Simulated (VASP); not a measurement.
# Sr12H2C in VASP: relaxation of the atoms with PBEsol

Aim: the relaxation of the atoms of Sr12H2C with PBEsol.

Program: VASP 6.6.1. These are calculated values, not measurements. Logs are shortened: lines on timing, memory, paths and dates and some standing lists are left out, and cuts for length are marked.

### Step 1. The cell of the first run

The cell holds a slab with vacuum, 15 atoms: a = 8.598 Å, b = 8.598 Å, c = 20.021 Å, α = 90.00°, β = 90.00°, γ = 60.00°.

### Step 2. Relaxation of the atoms, PBEsol

INCAR

```
ALGO = Normal
EDIFF = 1E-7
EDIFFG = -0.08
ENCUT = 520
GGA = PS
IBRION = 2
ISIF = 2
ISMEAR = -1
LASPH = True
LCHARG = False
LREAL = Auto
LWAVE = False
NELM = 80
NSW = 45
PREC = Accurate
SIGMA = 0.05
```

KPOINTS

```
k-points
0
Gamma
  2 2 1
```

POSCAR

```
Sr12H2C
1.0
    8.5984180000      0.0000000000      0.0000000000
    4.2992090000      7.4464490000      0.0000000000
    0.0000000000      0.0000000000     20.0205790000
Sr C H
12 1 2
Selective dynamics
Direct
    0.1666667000      0.1666667000      0.0499486000  F F F
    0.6666667000      0.1666667000      0.0499486000  F F F
    0.1666667000      0.6666667000      0.0499486000  F F F
    0.6666667000      0.6666667000      0.0499486000  F F F
   -0.1666667000      0.3333333000      0.2252827000  T T T
    0.3333333000      0.3333333000      0.2252827000  T T T
   -0.1666667000      0.8333333000      0.2252827000  T T T
    0.3333333000      0.8333333000      0.2252827000  T T T
    0.0000000000      0.0000000000      0.4006167000  T T T
    0.5000000000      0.0000000000      0.4006167000  T T T
    0.0000000000      0.5000000000      0.4006167000  T T T
    0.5000000000      0.5000000000      0.4006167000  T T T
    0.6633509000      0.6683878000      0.4645510000  T T T
    0.5862367000      0.6263474000      0.4945201000  T T T
    0.7404650000      0.7104282000      0.4945201000  T T T
```

Potentials or basis: VASP PAW PBE potentials, release 64 (Sr_sv, C, H).

Launch:

```sh
$ cat potpaw_PBE.64/Sr_sv/POTCAR potpaw_PBE.64/C/POTCAR potpaw_PBE.64/H/POTCAR > POTCAR
$ mpirun -np 4 vasp_std > vasp.out
```

OUTCAR:

```text
EDIFF = 1E-7
   EDIFFG = -0.08
   ENCUT = 520
   GGA = PS
   IBRION = 2
   ISIF = 2
   ISMEAR = -1
   LASPH = True
   LREAL = Auto
   NELM = 80
   NSW = 45
   PREC = Accurate

 ion  position               nearest neighbor table
   1  0.167  0.167  0.050-   2 4.30   2 4.30   6 4.30   3 4.30   4 4.30   3 4.30   4 4.30   5 4.30
                             8 4.30
   2  0.667  0.167  0.050-   1 4.30   1 4.30   5 4.30   3 4.30   4 4.30   4 4.30   3 4.30   6 4.30
                             7 4.30
   3  0.167  0.667  0.050-   4 4.30   4 4.30   8 4.30   1 4.30   2 4.30   2 4.30   1 4.30   7 4.30
                             6 4.30
   4  0.667  0.667  0.050-   3 4.30   3 4.30   7 4.30   1 4.30   2 4.30   1 4.30   2 4.30   8 4.30
                             5 4.30
   5  0.833  0.333  0.225-  12 4.30   9 4.30  11 4.30   6 4.30   6 4.30   2 4.30   7 4.30   8 4.30
                             7 4.30   8 4.30   1 4.30   4 4.30
   6  0.333  0.333  0.225-  11 4.30  10 4.30  12 4.30   5 4.30   5 4.30   1 4.30   7 4.30   8 4.30
                             8 4.30   7 4.30   2 4.30   3 4.30
   7  0.833  0.833  0.225-  10 4.30  11 4.30   9 4.30   8 4.30   8 4.30   4 4.30   5 4.30   6 4.30
                             6 4.30   5 4.30   3 4.30   2 4.30
   8  0.333  0.833  0.225-   9 4.30  12 4.30  10 4.30   7 4.30   7 4.30   3 4.30   5 4.30   6 4.30
                             5 4.30   6 4.30   4 4.30   1 4.30
   9  0.000  0.000  0.401-   8 4.30   5 4.30   7 4.30  10 4.30  10 4.30  11 4.30  12 4.30  11 4.30
                            12 4.30
  10  0.500  0.000  0.401-  13 2.78  15 2.98   7 4.30   6 4.30   8 4.30   9 4.30   9 4.30  11 4.30
                            12 4.30  12 4.30  11 4.30
  11  0.000  0.500  0.401-  15 2.78  13 2.81   6 4.30   7 4.30   5 4.30  12 4.30  12 4.30   9 4.30
                            10 4.30  10 4.30   9 4.30
  12  0.500  0.500  0.401-  14 2.46  13 2.78   5 4.30   8 4.30   6 4.30  11 4.30  11 4.30   9 4.30
                            10 4.30   9 4.30  10 4.30
  13  0.663  0.668  0.465-  15 1.08  14 1.08  10 2.78  12 2.78  11 2.81
  14  0.586  0.626  0.495-  13 1.08  12 2.46
  15  0.740  0.710  0.495-  13 1.08  11 2.78  10 2.98

  LATTYP: Found a hexagonal cell.
 ALAT       =     8.5984185020
 C/A-ratio  =     2.3284024842

  Lattice vectors:

 A1 = (  -4.2992090000,  -7.4464490000,   0.0000000000)
 A2 = (   8.5984180000,   0.0000000000,   0.0000000000)
 A3 = (   0.0000000000,   0.0000000000,  20.0205790000)

Analysis of symmetry for initial positions (statically):
=====================================================================
 Subroutine PRICEL returns:
 Original cell was already a primitive cell.

 Routine SETGRP: Setting up the symmetry group for a
 hexagonal supercell.

 Subroutine GETGRP returns: Found  1 space group operations
 (whereof  1 operations were pure point group operations)
 out of a pool of 24 trial point group operations.

The static configuration has the point symmetry C_1 .

Analysis of symmetry for dynamics (positions and initial velocities):
=====================================================================
 Subroutine PRICEL returns:
 Original cell was already a primitive cell.

 Routine SETGRP: Setting up the symmetry group for a
 hexagonal supercell.

 Subroutine GETGRP returns: Found  1 space group operations
 (whereof  1 operations were pure point group operations)
 out of a pool of 24 trial point group operations.

The dynamic configuration has the point symmetry C_1 .

Analysis of constrained symmetry for selective dynamics:
=====================================================================
 Subroutine PRICEL returns:
 Original cell was already a primitive cell.

 Routine SETGRP: Setting up the symmetry group for a
 hexagonal supercell.

 Subroutine GETGRP returns: Found  1 space group operations
 (whereof  1 operations were pure point group operations)
 out of a pool of 24 trial point group operations.

The constrained configuration has the point symmetry C_1 .

 Subroutine INISYM returns: Found  1 space group operations
 (whereof  1 operations are pure point group operations),
 and found     1 'primitive' translations

----------------------------------------------------------------------------------------

[... 64 lines left out ...]

  Shift w.r.t. Gamma in fractional coordinates (k-lattice)
     0.000000000  0.000000000  0.000000000

 Subroutine IBZKPT returns following result:
 ===========================================

 Found      4 irreducible k-points:

 Following reciprocal coordinates:
            Coordinates               Weight
  0.000000  0.000000  0.000000      1.000000
  0.500000  0.000000  0.000000      1.000000
  0.500000  0.500000  0.000000      1.000000
  0.000000  0.500000  0.000000      1.000000
   k-points           NKPTS =      4   k-points in BZ     NKDIM =      4   number of bands    NBANDS=     76
   number of dos      NEDOS =    301   number of ions     NIONS =     15
   total plane-waves  NPLWV = 614400
   dimension x,y,z NGX =    64 NGY =   64 NGZ =  150
   dimension x,y,z NGXF=   128 NGYF=  128 NGZF=  300
   ions per type =              12   1   2
   NGX,Y,Z   is equivalent  to a cutoff of  12.37, 12.37, 12.46 a.u.
   NGXF,Y,Z  is equivalent  to a cutoff of  24.75, 24.75, 24.91 a.u.
 SYSTEM =  unknown system
   PREC   = accura    normal or accurate (medium, high low for compatibility)
   ISTART =      0    job   : 0-new  1-cont  2-samecut
   ICHARG =      2    charge: 1-file 2-atom 10-const
   ISPIN  =      1    spin polarized calculation?
   LNONCOLLINEAR =      F non collinear calculations
   LSORBIT =      F    spin-orbit coupling
   LASPH  =      T    aspherical Exc in radial PAW
   ENCUT  =  520.0 eV  38.22 Ry    6.18 a.u.  15.99 15.99 37.23*2*pi/ulx,y,z
   NELM   =     80;   NELMIN=  2; NELMDL= -5     # of ELM steps
   EDIFF  = 0.1E-06   stopping-criterion for ELM
   LREAL  =      T    real-space projection
   EDIFFG = -.8E-01   stopping-criterion for IOM
   NSW    =     45    number of steps for IOM
   IBRION =      2    ionic relax: 0-MD 1-quasi-New 2-CG
   NFREE  =      1    steps in history (QN), initial steepest desc. (CG)
   ISIF   =      2    stress and relaxation
   ISYM   =      2    0-nonsym 1-usesym 2-fastsym
   POTIM  = 0.5000    time-step for ionic-motion
   TEBEG  =    0.0;   TEEND  =   0.0 temperature during run
   PSTRESS=    0.0 pullay stress
   NELECT =     126.0000    total number of electrons
   NUPDOWN=      -1.0000    fix difference up-down
   EMIN   =  10.00;   EMAX   =-10.00  energy-range for DOS
   EFERMI =   0.00;   METHOD = LEGACY
   ISMEAR =    -1;   SIGMA  =   0.05  broadening in eV -4-tet -1-fermi 0-gaus
   EFERMI_NEDOS =   21; number of points for ismear=-14 and -15
   IALGO  =     38    algorithm
   IMIX   =      4    mixing-type and parameters
     AMIX     =   0.40;   BMIX     =  1.00
     AMIX_MAG =   1.60;   BMIX_MAG =  1.00
  volume/ion in A,a.u.               =      85.46       576.70
  Fermi-wavevector in a.u.,A,eV,Ry     =   0.755527  1.427740  7.766500  0.570822
  Thomas-Fermi vector in A             =   1.853442
   LORBIT       =      0    0 simple, 1 ext, 2 COOP (PROOUT), +10 PAW based schemes
   GGA     = PS    functional components
   LHFCALC =     F    Hartree Fock is set to
   AEXX    =    0.0000 exact exchange contribution
   IVDW    =     0    specifies the selected vdW correction
   LEPSILON=     F    determine dielectric tensor
   LRPA    =     F    only Hartree local field effects (RPA)
 conjugate gradient relaxation of ions
 non-spin polarized calculation
  energy-cutoff  :      520.00
  volume of cell :     1281.87
 maximum number of plane-waves:     34492
 NGX is ok and might be reduce to    64

--------------------------------------- Ionic step        1  -------------------------------------------

 number of electron     126.0000001 magnetization

 Free energy of the ion-electron system (eV)
  ---------------------------------------------------
  ext. energy  EPLUGINS =         0.00000000
  ---------------------------------------------------
  free energy    TOTEN  =       -35.08892706 eV

  energy without entropy =      -34.94237882  energy(sigma->0) =      -35.01565294

------------------------ aborting loop because EDIFF is reached ----------------------------------------

  FORCE on cell =-STRESS in cart. coord.  units (eV):
  Direction    XX          YY          ZZ          XY          YZ          ZX
  --------------------------------------------------------------------------------------
  -------------------------------------------------------------------------------------
  Total       -4.5827406     -4.8230786     -1.9940441      0.2040932     -0.3120367     -0.1793052
  in kB       -5.7278475     -6.0282397     -2.4923035      0.2550907     -0.3900065     -0.2241089
  external PRESSURE =      -4.7494636 kB  Pullay stress =       0.0000000 kB
[... 128 lines left out ...]
  FREE ENERGIE OF THE ION-ELECTRON SYSTEM (eV)
  ---------------------------------------------------
  free  energy   TOTEN  =       -35.3034168756 eV

  energy  without entropy=      -35.1578055455  energy(sigma->0) =      -35.23061121

[... ionic steps 4 to 24 ...]

--------------------------------------- Ionic step       25  -------------------------------------------

 number of electron     126.0000000 magnetization

------------------------ aborting loop because EDIFF is reached ----------------------------------------
[... 93 lines left out ...]
--------------------------------------- Ionic step       27  -------------------------------------------

 number of electron     126.0000000 magnetization

 Free energy of the ion-electron system (eV)
  ---------------------------------------------------
  ext. energy  EPLUGINS =         0.00000000
  ---------------------------------------------------
  free energy    TOTEN  =       -35.73668640 eV

  energy without entropy =      -35.59301951  energy(sigma->0) =      -35.66485296

 E-fermi :  -0.2787     XC(G=0):  -4.6261

 val. band max:       -0.4889228329   @ k =   0.0000   0.0000   0.0000
 cond. band min:      -0.2360568107   @ k =   0.0000   0.0000   0.0000
 fundamental gap:      0.2528660223
 Fermi energy:        -0.2787307186

 k-point     1 :       0.0000    0.0000    0.0000
  band No.  band energies     occupation
      1     -37.3705      2.00000
      2     -37.3647      2.00000
      3     -37.3623      2.00000
      4     -37.3304      2.00000
      5     -37.3032      2.00000
      6     -37.0447      2.00000
[... 301 lines left out ...]
     74       0.3896      0.00000
     75       0.4336      0.00000
 [bands above 75 left out]

------------------------ aborting loop because EDIFF is reached ----------------------------------------

  FORCE on cell =-STRESS in cart. coord.  units (eV):
  Direction    XX          YY          ZZ          XY          YZ          ZX
  --------------------------------------------------------------------------------------
  -------------------------------------------------------------------------------------
  Total       -2.6392214     -2.6040534     -1.0567670     -0.0645941      0.0127821      0.0621298
  in kB       -3.2986937     -3.2547382     -1.3208254     -0.0807344      0.0159760      0.0776545
  external PRESSURE =      -2.6247524 kB  Pullay stress =       0.0000000 kB
[... 30 lines left out ...]
  FREE ENERGIE OF THE ION-ELECTRON SYSTEM (eV)
  ---------------------------------------------------
  free  energy   TOTEN  =       -35.7366864008 eV

  energy  without entropy=      -35.5930195103  energy(sigma->0) =      -35.66485296

 reached required accuracy - stopping structural energy minimisation
```

Run time: 57 min. Hardware: 4 MPI ranks of Intel Xeon Platinum 8488C (Sapphire Rapids), shared host; peak memory 0.51 GiB.

What came out:

- Free energy: -35.7367 eV
- Energy gained by relaxing: 43.2 meV/atom
- Ionic steps: 27
- Band gap on the k mesh: zero (bands 63 and 64 overlap by 0.29 eV)

The path:
```
step  energy change (eV)  largest force on free atoms (eV/Å)  pressure (GPa)
   1              0.0000                              2.9145           -0.47
   2             -0.1470                              2.0057           -0.70
   3             -0.2145                              1.1281           -0.64
   4             -0.3794                              0.8456           -0.56
   5             -0.5049                              1.1673           -0.39
   6             -0.4885                              1.8091           -0.23
   7             -0.5322                              0.5354           -0.32
   8             -0.5609                              0.2923           -0.33
   9             -0.5795                              0.3813           -0.35
  10             -0.5791                              1.0057           -0.34
  11             -0.5860                              0.3299           -0.35
  12             -0.6008                              0.2162           -0.33
  13             -0.6164                              0.2122           -0.30
  14             -0.6171                              0.5003           -0.31
  15             -0.6190                              0.1924           -0.31
  16             -0.6244                              0.1370           -0.31
  17             -0.6295                              0.3132           -0.31
  18             -0.6334                              0.1366           -0.30
  19             -0.6337                              0.2250           -0.30
  20             -0.6369                              0.2203           -0.29
  21             -0.6423                              0.2654           -0.29
  22             -0.6427                              0.2959           -0.28
  23             -0.6428                              0.3188           -0.30
  24             -0.6444                              0.1112           -0.29
  25             -0.6460                              0.0997           -0.29
  26             -0.6477                              0.0801           -0.27
  27             -0.6478                              0.0766           -0.26
```

Final structure:
```
Sr C H
1.0
     8.59842    0.00000    0.00000
     4.29921    7.44645    0.00000
     0.00000    0.00000   20.02058
Sr C H
12 1 2
Direct
  0.16667 0.16667 0.04995
  0.66667 0.16667 0.04995
  0.16667 0.66667 0.04995
  0.66667 0.66667 0.04995
  0.83372 0.33638 0.21626
  0.33330 0.33519 0.22790
  0.83124 0.83413 0.21898
  0.33577 0.83485 0.21719
  0.99800 0.00190 0.37826
  0.50965 0.97019 0.39761
  0.96236 0.51293 0.39752
  0.52090 0.51697 0.39651
  0.66848 0.65325 0.46070
  0.58379 0.63980 0.50071
  0.74549 0.70288 0.49128
```

Levels at points of the mesh, in eV from the Fermi level:
```tsv
k point	band 60	band 61	band 62	band 63	band 64	band 65
(0.00, 0.00, 0.00)	-0.80	-0.79	-0.44	-0.34	-0.21	0.04
(0.50, 0.00, 0.00)	-0.73	-0.60	-0.53	0.08	0.08	0.17
(0.50, 0.50, 0.00)	-0.81	-0.60	-0.51	0.08	0.08	0.16
(0.00, 0.50, 0.00)	-0.68	-0.61	-0.54	0.08	0.08	0.18
```

Caveat: the k points lie up to 0.42 Å⁻¹ apart; there is no dipole correction, which matters where the two faces differ; the PAW data sets were made with another functional, which shifts forces and pressure a little.

The gap in the log of VASP goes by the Fermi energy; the results here count the filled bands.